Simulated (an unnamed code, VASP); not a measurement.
One calculation of AgSnF3, two programs

```
CELL_PARAMETERS angstrom
5.52473 0.00000 0.00000
-2.76236 4.78455 0.00000
0.00000 0.00000 7.03763
ATOMIC_POSITIONS crystal
Ag 0.33333 0.66667 0.75000
Ag 0.66667 0.33333 0.25000
Sn 0.00000 0.00000 0.00000
Sn 0.00000 0.00000 0.50000
F 0.83359 0.66718 0.75000
F 0.33282 0.16641 0.75000
F 0.83359 0.16641 0.75000
F 0.16641 0.33282 0.25000
F 0.66718 0.83359 0.25000
F 0.16641 0.83359 0.25000
```

Alike in both runs: functional PBE; k mesh 6 × 6 × 4; occupations gaussian, width 0.1 eV; no spin polarisation.

The unnamed code relaxed the structure, and its values are those at the end. VASP's run is a single point on that final structure, the one shown.

```csv
,VASP,unnamed code
version,VASP 6.6.1,unnamed code
potentials or method,"VASP PAW PBE potentials, release 64 (Ag, Sn_d, F)","scalar-relativistic, plane waves, PAW"
plane-wave cutoff (eV),520,420
valence electrons in the cell,92,108
```

The unnamed code gave:

| Item | Value |
| --- | --- |
| gap on the k mesh at the Fermi level (eV) | 0.83 |
| least direct gap on the mesh (eV) | 0.84 |
| pressure (GPa) | 0.1 |
| rms of the force components (eV/Å) | 0.001 |

Task: Which values does VASP return?

Result: gap on the k mesh at the Fermi level (eV): 0.82; least direct gap on the mesh (eV): 0.84; pressure (GPa): 0.0; rms of the force components (eV/Å): 0.006.

VASP's potentials hold 92 valence electrons a cell and the unnamed code's 108, so a difference there can come from the potentials and not from the codes.

Run times:

- unnamed code: 9.0 min of wall time on 1 thread of an AMD EPYC (Zen 3), started by `dft run input.yaml --threads 1 --pin off --max-ram 2560MiB --backend cpu --events-out ev --progress --plain --runs-dir out`.

Each run was timed once on a shared host, so it is rough. The unnamed code's time covers its whole relaxation, of 19 steps. The unnamed code was a development build.
